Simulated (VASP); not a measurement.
Wanted: the native input for a VASP 6.6.1 run.

```
Task                   : single point
Functional             : PBE
Potentials or basis    : VASP PAW PBE potentials, release 64 (Al, Ru_pv)
Cutoff                 : 500 eV
k mesh                 : 5 × 5 × 5
Occupations            : gaussian, width 0.2 eV
Spin                   : no spin polarisation
Dipole correction      : no
Further INCAR settings : ALGO = Normal; EDIFF = 1e-06; NBANDS = 46
```

The structure of AlRu5 lies in POSCAR:

```
AlRu5
1.0
   -2.9432732600      2.9432732600      2.8305279850
    2.9432732600     -2.9432732600      2.8305279850
    2.9432732600      2.9432732600     -2.8305279850
Al Ru
1 5
Direct
    0.0000000000      0.0000000000      0.0000000000
    0.5000000000      0.5000000000      0.5000000000
    0.0000000000      0.0000000000      0.5000000000
    0.5000000000      0.0000000000      0.0000000000
    0.0000000000      0.5000000000      0.0000000000
    0.5000000000      0.5000000000      0.0000000000
```

The cell was generated, and may not be a known phase.

One way to write it, as run:

INCAR

```
SYSTEM = AlRu5
ALGO = Normal ; EDIFF = 1E-6
ENCUT = 500 ; GGA = PE
GGA_COMPAT = .False. ; ISIF = 2
ISMEAR = 0 ; LASPH = .True.
LCHARG = .True. ; LELF = .True.
LREAL = .False. ; LVHAR = .True.
LWAVE = .False. ; NBANDS = 46
NELM = 120 ; PREC = Accurate
SIGMA = 0.2
```

KPOINTS

```
k-points
0
Gamma
  5 5 5
  0 0 0
```

Potentials or basis: VASP PAW PBE potentials, release 64 (Al, Ru_pv).

Launch:

```console
$ cat potpaw_PBE.64/Al/POTCAR potpaw_PBE.64/Ru_pv/POTCAR > POTCAR
$ mpirun -np 1 vasp_std > vasp.out
```

It gave:

The pressure is 0.4 GPa and the band gap on the k mesh is zero (an odd number of electrons rules out a gap without spin polarisation).

Run time: 100 s on 1 thread of Intel(R) Xeon(R) Processor (Emerald Rapids) (shared host), peak memory 0.26 GiB.
